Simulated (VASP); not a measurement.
# EuGdS3 (Pm-3m) in VASP: a series of runs

The runs below take EuGdS3 through single point, with PBE.

Program: VASP 6.6.1. These are calculated values, not measurements. Logs are shortened: lines on timing, memory, paths and dates and some standing lists are left out, and cuts for length are marked.

## 1. The cell of the first run

It takes space group Pm-3m (No. 221, cubic). The conventional cell has a = 5.219 Å, b = 5.219 Å, c = 5.219 Å, α = 90.00°, β = 90.00°, γ = 90.00°. Eu (site symmetry m-3m) has 12 S at 3.69 Å and 8 Gd at 4.52 Å within 4.8 Å. Gd (site symmetry m-3m) has 6 S at 2.61 Å within 3.4 Å. S (site symmetry 4/mmm) has 2 Gd at 2.61 Å within 3.4 Å.

## 2. Single point, PBE, collinear spin, ferrimagnetic start

File INCAR:

```
PREC = Accurate ; ENCUT = 520
EDIFF = 1E-6 ; ISMEAR = 0
SIGMA = 0.1 ; LREAL = False
LASPH = True ; NELM = 150
ALGO = Normal ; ISIF = 2
LWAVE = False ; LCHARG = False
ISPIN = 2 ; MAGMOM = 7.52 7.47 -0.15 -0.15 -0.15
LORBIT = 11 ; LMAXMIX = 6
GGA = PE ; NBANDS = 38
```

File KPOINTS:

```
regular mesh
0
Gamma
  8 8 8
```

File POSCAR:

```
EuGdS3
1.0
    5.2186707662      0.0000000000      0.0000000000
    0.0000000000      5.2186707662      0.0000000000
    0.0000000000      0.0000000000      5.2186707662
Eu Gd S
1 1 3
Direct
    0.0000000000      0.0000000000      0.0000000000
    0.5000000000      0.5000000000      0.5000000000
    0.5000000000      0.0000000000      0.5000000000
    0.5000000000      0.5000000000      0.0000000000
    0.0000000000      0.5000000000      0.5000000000
```

Potentials or basis: VASP PAW PBE potentials, release 64 (Eu, Gd, S).

On the command line:

```sh
cat potpaw_PBE.64/Eu/POTCAR potpaw_PBE.64/Gd/POTCAR potpaw_PBE.64/S/POTCAR > POTCAR
mpirun -np 1 vasp_std > vasp.out
```

OUTCAR:

```text
PREC = Accurate
   ENCUT = 520
   EDIFF = 1E-6
   ISMEAR = 0
   LREAL = False
   LASPH = True
   NELM = 150
   ISIF = 2
   ISPIN = 2
   LORBIT = 11
   GGA = PE

 ion  position               nearest neighbor table
   1  0.000  0.000  0.000-
   2  0.500  0.500  0.500-   3 2.61   4 2.61   5 2.61   4 2.61   3 2.61   5 2.61
   3  0.500  0.000  0.500-   2 2.61   2 2.61
   4  0.500  0.500  0.000-   2 2.61   2 2.61
   5  0.000  0.500  0.500-   2 2.61   2 2.61

  LATTYP: Found a simple cubic cell.
 ALAT       =     5.2186707662

  Lattice vectors:

 A1 = (   5.2186707662,   0.0000000000,   0.0000000000)
 A2 = (   0.0000000000,   5.2186707662,   0.0000000000)
 A3 = (   0.0000000000,   0.0000000000,   5.2186707662)

Analysis of symmetry for initial positions (statically):
=====================================================================
 Subroutine PRICEL returns:
 Original cell was already a primitive cell.

 Routine SETGRP: Setting up the symmetry group for a
 simple cubic supercell.

 Subroutine GETGRP returns: Found 48 space group operations
 (whereof 48 operations were pure point group operations)
 out of a pool of 48 trial point group operations.

The static configuration has the point symmetry O_h .

Analysis of symmetry for dynamics (positions and initial velocities):
=====================================================================
 Subroutine PRICEL returns:
 Original cell was already a primitive cell.

 Routine SETGRP: Setting up the symmetry group for a
 simple cubic supercell.

 Subroutine GETGRP returns: Found 48 space group operations
 (whereof 48 operations were pure point group operations)
 out of a pool of 48 trial point group operations.

The dynamic configuration has the point symmetry O_h .

Analysis of structural, dynamic, and magnetic symmetry:
=====================================================================
 Subroutine PRICEL returns:
 Original cell was already a primitive cell.

 Routine SETGRP: Setting up the symmetry group for a
 simple cubic supercell.

 Subroutine GETGRP returns: Found 48 space group operations
 (whereof 48 operations were pure point group operations)
 out of a pool of 48 trial point group operations.

The overall configuration has the point symmetry O_h .

 Subroutine INISYM returns: Found 48 space group operations
 (whereof 48 operations are pure point group operations),
 and found     1 'primitive' translations

----------------------------------------------------------------------------------------

                                     Primitive cell

  volume of cell :     142.1280

  direct lattice vectors                    reciprocal lattice vectors
     5.218670766  0.000000000  0.000000000     0.191619676  0.000000000  0.000000000
     0.000000000  5.218670766  0.000000000     0.000000000  0.191619676  0.000000000
     0.000000000  0.000000000  5.218670766     0.000000000  0.000000000  0.191619676

  length of vectors
     5.218670766  5.218670766  5.218670766     0.191619676  0.191619676  0.191619676

  position of ions in fractional coordinates (direct lattice)
     0.000000000  0.000000000  0.000000000
     0.500000000  0.500000000  0.500000000
     0.500000000  0.000000000  0.500000000
     0.500000000  0.500000000  0.000000000
     0.000000000  0.500000000  0.500000000

  ion indices of the primitive-cell ions
   primitive index   ion index
                 1           1
                 2           2
                 3           3
                 4           4
                 5           5

----------------------------------------------------------------------------------------

 KPOINTS: regular mesh

Automatic generation of k-mesh.
 Grid dimensions read from file:
 generate k-points for:    8    8    8

 Generating k-lattice:

  Cartesian coordinates                     Fractional coordinates (reciprocal lattice)
     0.023952459  0.000000000  0.000000000     0.125000000  0.000000000  0.000000000
     0.000000000  0.023952459  0.000000000     0.000000000  0.125000000  0.000000000
     0.000000000  0.000000000  0.023952459     0.000000000  0.000000000  0.125000000

  Length of vectors
     0.023952459  0.023952459  0.023952459

  Shift w.r.t. Gamma in fractional coordinates (k-lattice)
     0.000000000  0.000000000  0.000000000

 Subroutine IBZKPT returns following result:
 ===========================================

 Found     35 irreducible k-points:

 Following reciprocal coordinates:
            Coordinates               Weight
  0.000000  0.000000  0.000000      1.000000
  0.125000  0.000000  0.000000      6.000000
  0.250000  0.000000  0.000000      6.000000
  0.375000  0.000000  0.000000      6.000000
  0.500000  0.000000  0.000000      3.000000
  0.125000  0.125000  0.000000     12.000000
[... 16 lines left out ...]
  0.375000  0.375000  0.125000     24.000000
  0.500000  0.375000  0.125000     24.000000
 [... further k-points ...]
   k-points           NKPTS =     35   k-points in BZ     NKDIM =     35   number of bands    NBANDS=     38
   number of dos      NEDOS =    301   number of ions     NIONS =      5
   total plane-waves  NPLWV =  64000
   dimension x,y,z NGX =    40 NGY =   40 NGZ =   40
   dimension x,y,z NGXF=    80 NGYF=   80 NGZF=   80
   ions per type =               1   1   3
   NGX,Y,Z   is equivalent  to a cutoff of  12.74, 12.74, 12.74 a.u.
   NGXF,Y,Z  is equivalent  to a cutoff of  25.48, 25.48, 25.48 a.u.
 SYSTEM =  unknown system
   PREC   = accura    normal or accurate (medium, high low for compatibility)
   ISTART =      0    job   : 0-new  1-cont  2-samecut
   ICHARG =      2    charge: 1-file 2-atom 10-const
   ISPIN  =      2    spin polarized calculation?
   LNONCOLLINEAR =      F non collinear calculations
   LSORBIT =      F    spin-orbit coupling
   LASPH  =      T    aspherical Exc in radial PAW
   ENCUT  =  520.0 eV  38.22 Ry    6.18 a.u.   9.70  9.70  9.70*2*pi/ulx,y,z
   NELM   =    150;   NELMIN=  2; NELMDL= -5     # of ELM steps
   EDIFF  = 0.1E-05   stopping-criterion for ELM
   LREAL  =      F    real-space projection
   EDIFFG = 0.1E-04   stopping-criterion for IOM
   NSW    =      0    number of steps for IOM
   IBRION =     -1    ionic relax: 0-MD 1-quasi-New 2-CG
   NFREE  =      0    steps in history (QN), initial steepest desc. (CG)
   ISIF   =      2    stress and relaxation
   ISYM   =      2    0-nonsym 1-usesym 2-fastsym
   POTIM  = 0.5000    time-step for ionic-motion
   TEBEG  =    0.0;   TEEND  =   0.0 temperature during run
   PSTRESS=    0.0 pullay stress
   NELECT =      53.0000    total number of electrons
   NUPDOWN=      -1.0000    fix difference up-down
   EMIN   =  10.00;   EMAX   =-10.00  energy-range for DOS
   EFERMI =   0.00;   METHOD = LEGACY
   ISMEAR =     0;   SIGMA  =   0.10  broadening in eV -4-tet -1-fermi 0-gaus
   EFERMI_NEDOS =   21; number of points for ismear=-14 and -15
   IALGO  =     38    algorithm
   IMIX   =      4    mixing-type and parameters
     AMIX     =   0.40;   BMIX     =  1.00
     AMIX_MAG =   1.60;   BMIX_MAG =  1.00
  volume/ion in A,a.u.               =      28.43       191.83
  Fermi-wavevector in a.u.,A,eV,Ry     =   1.178348  2.226755 18.891743  1.388504
  Thomas-Fermi vector in A             =   2.314678
   LORBIT       =     11    0 simple, 1 ext, 2 COOP (PROOUT), +10 PAW based schemes
   GGA     = PE    functional components
   LHFCALC =     F    Hartree Fock is set to
   AEXX    =    0.0000 exact exchange contribution
   IVDW    =     0    specifies the selected vdW correction
   LEPSILON=     F    determine dielectric tensor
   LRPA    =     F    only Hartree local field effects (RPA)
 spin polarized calculation
 Gauss-broadening in eV      SIGMA  =   0.10
  energy-cutoff  :      520.00
  volume of cell :      142.13
 maximum number of plane-waves:      3887
 NGX is ok and might be reduce to    40
   NGX = 19   NGY = 19   NGZ = 19

 number of electron      53.0000014 magnetization      13.1261992

 Free energy of the ion-electron system (eV)
  ---------------------------------------------------
  ext. energy  EPLUGINS =         0.00000000
  ---------------------------------------------------
  free energy    TOTEN  =       -42.63908419 eV

  energy without entropy =      -42.61228383  energy(sigma->0) =      -42.62568401

 E-fermi :   1.9765     XC(G=0):  -9.0349

 val. band max:        1.9608944145   @ k =   0.1250   0.1250   0.1250
 cond. band min:       1.9789226186   @ k =   0.2500   0.2500   0.1250
 fundamental gap:      0.0180282041
 Fermi energy:         1.9764718460

 spin component 1

 k-point     1 :       0.0000    0.0000    0.0000
  band No.  band energies     occupation
      1     -41.1808      1.00000
      2     -39.6443      1.00000
      3     -18.7366      1.00000
      4     -18.7366      1.00000
      5     -18.7366      1.00000
      6     -18.3152      1.00000
[... 973 lines left out ...]
     37       5.5883      0.00000
     38       5.9847      0.00000

 [... further k-points ...]

 spin component 2

 k-point     1 :       0.0000    0.0000    0.0000
  band No.  band energies     occupation
      1     -38.1099      1.00000
      2     -36.5428      1.00000
      3     -16.6591      1.00000
      4     -16.6591      1.00000
      5     -16.6591      1.00000
      6     -16.0616      1.00000
[... 973 lines left out ...]
     37       6.5960      0.00000
     38       6.8610      0.00000

 [... further k-points ...]

------------------------ aborting loop because EDIFF is reached ----------------------------------------

  FORCE on cell =-STRESS in cart. coord.  units (eV):
  Direction    XX          YY          ZZ          XY          YZ          ZX
  --------------------------------------------------------------------------------------
  -------------------------------------------------------------------------------------
  Total       -0.0663977     -0.0663977     -0.0663977      0.0000000      0.0000000     -0.0000000
  in kB       -0.7484866     -0.7484866     -0.7484866      0.0000000      0.0000000     -0.0000000
  external PRESSURE =      -0.7484866 kB  Pullay stress =       0.0000000 kB

 VOLUME and BASIS-vectors are now :
 -----------------------------------------------------------------------------
  energy-cutoff  :      520.00
  volume of cell :      142.13
      direct lattice vectors                 reciprocal lattice vectors
     5.218670766  0.000000000  0.000000000     0.191619676  0.000000000  0.000000000
     0.000000000  5.218670766  0.000000000     0.000000000  0.191619676  0.000000000
     0.000000000  0.000000000  5.218670766     0.000000000  0.000000000  0.191619676

 POSITION                                       TOTAL-FORCE (eV/Angst)
 -----------------------------------------------------------------------------------
      0.00000      0.00000      0.00000         0.000000      0.000000      0.000000
      2.60934      2.60934      2.60934         0.000000      0.000000      0.000000
      2.60934      0.00000      2.60934         0.000000      0.000000      0.000000
      2.60934      2.60934      0.00000         0.000000      0.000000      0.000000
      0.00000      2.60934      2.60934         0.000000      0.000000      0.000000
 -----------------------------------------------------------------------------------
    total drift:                                0.000000      0.000000     -0.000000

  FREE ENERGIE OF THE ION-ELECTRON SYSTEM (eV)
  ---------------------------------------------------
  free  energy   TOTEN  =       -42.6390841929 eV

  energy  without entropy=      -42.6122838337  energy(sigma->0) =      -42.62568401

 total charge

# of ion       s       p       d       f       tot
--------------------------------------------------
    1        2.008   5.737   0.127   6.689  14.562
    2        2.042   5.658   0.555   7.032  15.287
    3        1.343   2.394   0.000   0.000   3.737
    4        1.343   2.394   0.000   0.000   3.737
    5        1.343   2.394   0.000   0.000   3.737
--------------------------------------------------
tot          8.080  18.575   0.682  13.721  41.059

 magnetization (x)

# of ion       s       p       d       f       tot
--------------------------------------------------
    1       -0.017  -0.123   0.031   6.677   6.569
    2       -0.003  -0.085   0.055   6.741   6.708
    3       -0.005  -0.153   0.000   0.000  -0.158
    4       -0.005  -0.153   0.000   0.000  -0.158
    5       -0.005  -0.153   0.000   0.000  -0.158
--------------------------------------------------
tot         -0.035  -0.665   0.086  13.418  12.804
```

Run time: 27 min. Hardware: 1 thread of Intel Xeon Platinum 8488C (Sapphire Rapids), shared host; peak memory 0.57 GiB.

What came out:

| Property | Result |
| --- | --- |
| Free energy | -42.6391 eV |
| Pressure | -0.1 GPa |
| Net moment | 13.13 μB per cell |
| Site moments | Eu +6.57; Gd +6.71; S -0.16 μB |
| Valence electrons inside the program's atomic spheres | Eu 14.56; Gd 15.29; S 3.74 |

Levels at points of the mesh, in eV from the Fermi level:
Spin up:
| k point | band 31 | band 32 | band 33 | band 34 | band 35 | band 36 |
| --- | --- | --- | --- | --- | --- | --- |
| (0.00, 0.00, 0.00) | -0.04 | 0.43 | 0.43 | 0.43 | 1.83 | 2.07 |
| (0.50, 0.00, 0.00) | -0.20 | -0.20 | 0.18 | 0.18 | 2.78 | 3.11 |
| (0.50, 0.50, 0.00) | -0.21 | -0.21 | -0.21 | 0.22 | 3.23 | 3.42 |
| (0.50, 0.50, 0.50) | -0.28 | 0.43 | 0.43 | 0.43 | 2.31 | 3.07 |
Spin down:
```tsv
k point	band 16	band 17	band 18	band 19	band 20	band 21	band 22	band 23	band 24	band 25
(0.00, 0.00, 0.00)	-0.96	-0.96	-0.24	-0.24	-0.24	2.20	2.57	2.60	2.60	2.60
(0.50, 0.00, 0.00)	-1.71	-1.71	-1.47	-0.38	-0.38	2.53	2.55	2.55	2.67	2.70
(0.50, 0.50, 0.00)	-1.86	-1.52	-1.52	-0.75	0.02	2.50	2.50	2.54	2.54	2.66
(0.50, 0.50, 0.50)	-2.39	-2.39	0.09	0.09	0.09	2.27	2.41	2.41	2.41	2.53
```

Caveat: spin-orbit coupling is left out, which moves the levels of the heavy elements; without U or exact exchange the f levels are misplaced, which can close gaps and shift moments and volumes. With open d or f shells a metallic result of PBE can be an artefact of self-interaction; +U or a hybrid may open a gap.

## 3. Single point, PBE, collinear spin, ferromagnetic start

This run uses another cell than the first one, of 26.22 Å³/atom, 0.922 times its volume.

File INCAR:

```
ALGO     = Normal         # electronic algorithm
EDIFF    = 1E-6           # SCF threshold, eV
ENCUT    = 520            # plane-wave cutoff, eV
GGA      = PE             # functional
ISIF     = 2              # what is computed and relaxed
ISMEAR   = 0              # smearing method
ISPIN    = 2              # spin polarisation
LASPH    = T              # aspherical terms in the spheres
LCHARG   = F              # write CHGCAR
LMAXMIX  = 6              # l up to which the mixer works
LORBIT   = 11             # projections on sites
LREAL    = F              # projectors in reciprocal space
LWAVE    = F              # write WAVECAR
MAGMOM   = 7 7 0 0 0      # initial moments
NBANDS   = 38             # bands
NELM     = 150            # most SCF steps
PREC     = Accurate       # precision mode
SIGMA    = 0.1            # smearing width, eV
```

File KPOINTS:

```
k-points
0
Gamma
  4 4 4
```

POSCAR: that of step 2 with these lines changed.

```diff
@@ -2,5 +2,5 @@
 1.0
-    5.2186707662      0.0000000000      0.0000000000
-    0.0000000000      5.2186707662      0.0000000000
-    0.0000000000      0.0000000000      5.2186707662
+    5.0797907100      0.0000000000      0.0000000000
+    0.0000000000      5.0797907100      0.0000000000
+    0.0000000000      0.0000000000      5.0797907100
 Eu Gd S
```

Potentials or basis: VASP PAW PBE potentials, release 64 (Eu, Gd, S).

On the command line:

```sh
cat potpaw_PBE.64/Eu/POTCAR potpaw_PBE.64/Gd/POTCAR potpaw_PBE.64/S/POTCAR > POTCAR
mpirun -np 1 vasp_std > vasp.out
```

It took 4.2 min on 1 thread of Intel Xeon Platinum 8488C (Sapphire Rapids), shared host; peak memory 0.35 GiB.

It converged, with:

```
Free energy                                           : -42.5420 eV
Pressure                                              : 4.2 GPa
Net moment                                            : 13.21 μB per cell
Site moments                                          : Eu +6.55; Gd +6.65; S -0.13 μB
Valence electrons inside the program's atomic spheres : Eu 14.56; Gd 15.38; S 3.76
```

Levels at points of the mesh, in eV from the Fermi level:
Spin up:
| k point | band 31 | band 32 | band 33 | band 34 | band 35 | band 36 |
| --- | --- | --- | --- | --- | --- | --- |
| (0.00, 0.00, 0.00) | -0.05 | 0.51 | 0.51 | 0.51 | 1.81 | 1.81 |
| (0.50, 0.00, 0.00) | -0.20 | -0.20 | 0.23 | 0.23 | 2.53 | 3.08 |
| (0.50, 0.50, 0.00) | -0.20 | -0.20 | -0.17 | 0.08 | 3.23 | 3.50 |
| (0.50, 0.50, 0.50) | -0.27 | 0.36 | 0.36 | 0.36 | 2.30 | 3.10 |
Spin down:
```tsv
k point	band 16	band 17	band 18	band 19	band 20	band 21	band 22	band 23	band 24	band 25
(0.00, 0.00, 0.00)	-1.16	-1.16	-0.29	-0.29	-0.29	2.31	2.32	2.32	2.32	2.60
(0.50, 0.00, 0.00)	-1.98	-1.98	-1.75	-0.43	-0.43	2.54	2.57	2.57	2.72	2.75
(0.50, 0.50, 0.00)	-2.19	-1.75	-1.75	-0.76	-0.03	2.50	2.50	2.56	2.56	2.69
(0.50, 0.50, 0.50)	-2.77	-2.77	0.05	0.05	0.05	2.23	2.36	2.36	2.36	2.54
```

Caveat: spin-orbit coupling is left out, which moves the levels of the heavy elements; without U or exact exchange the f levels are misplaced, which can close gaps and shift moments and volumes. The state reached can hang on the start; a lower one may exist.
